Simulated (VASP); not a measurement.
Write the native input for VASP 6.6.1 that does the following.

```yaml
Task: single point
Functional: PBE
Potentials_or_basis: VASP PAW PBE potentials, release 64 (In_d, Te, H)
Cutoff: 520 eV
k_mesh: 4 × 4 × 6
Occupations: gaussian, width 0.1 eV
Spin: no spin polarisation
Dipole_correction: no
Further_INCAR_settings: ALGO = Normal; EDIFF = 1e-06; NBANDS = 25
```

The structure of In2TeH2 lies in POSCAR:

```
In2TeH2
1.0
    1.9707105000     -7.1999969200      0.0000000000
    1.9707105000      7.1999969200      0.0000000000
    0.0000000000      0.0000000000      3.6369934600
In Te H
2 1 2
Direct
    0.3601074800      0.6398925200      0.5000000000
    0.6398925200      0.3601074800      0.5000000000
    0.0000000000      0.0000000000      0.0000000000
    0.1984375900      0.8015624100      0.0000000000
    0.8015624100      0.1984375900      0.0000000000
```

The cell was generated, and may not be a known phase.

One way to write it, as run:

INCAR

```
SYSTEM = In2TeH2
  ALGO = Normal
  EDIFF = 1E-6
  ENCUT = 520
  GGA = PE
  ISIF = 2
  ISMEAR = 0
  LASPH = .True.
  LCHARG = .True.
  LELF = .True.
  LREAL = .False.
  LVHAR = .True.
  LWAVE = .False.
  NBANDS = 25
  NELM = 100
  PREC = Accurate
  SIGMA = 0.1
```

KPOINTS

```
k-points
0
Gamma
  4 4 6
  0 0 0
```

Potentials or basis: VASP PAW PBE potentials, release 64 (In_d, Te, H).

Launch:

```console
$ cat potpaw_PBE.64/In_d/POTCAR potpaw_PBE.64/Te/POTCAR potpaw_PBE.64/H/POTCAR > POTCAR
$ mpirun -np 1 vasp_std > vasp.out
```

Results of the run:

```
Pressure               : -2.2 GPa
Largest force          : 0.569 eV/Å
Band gap on the k mesh : zero (bands 17 and 18 overlap by 1.21 eV)
```

Caveat: the k points lie up to 0.41 Å⁻¹ apart, too coarse for converged energies and pressures of a metal; spin-orbit coupling is left out, which moves the levels of the heavy elements.

Wall time 77 s on 1 thread of Intel(R) Xeon(R) 6975P-C (Granite Rapids), on a shared host, peak memory 0.31 GiB.
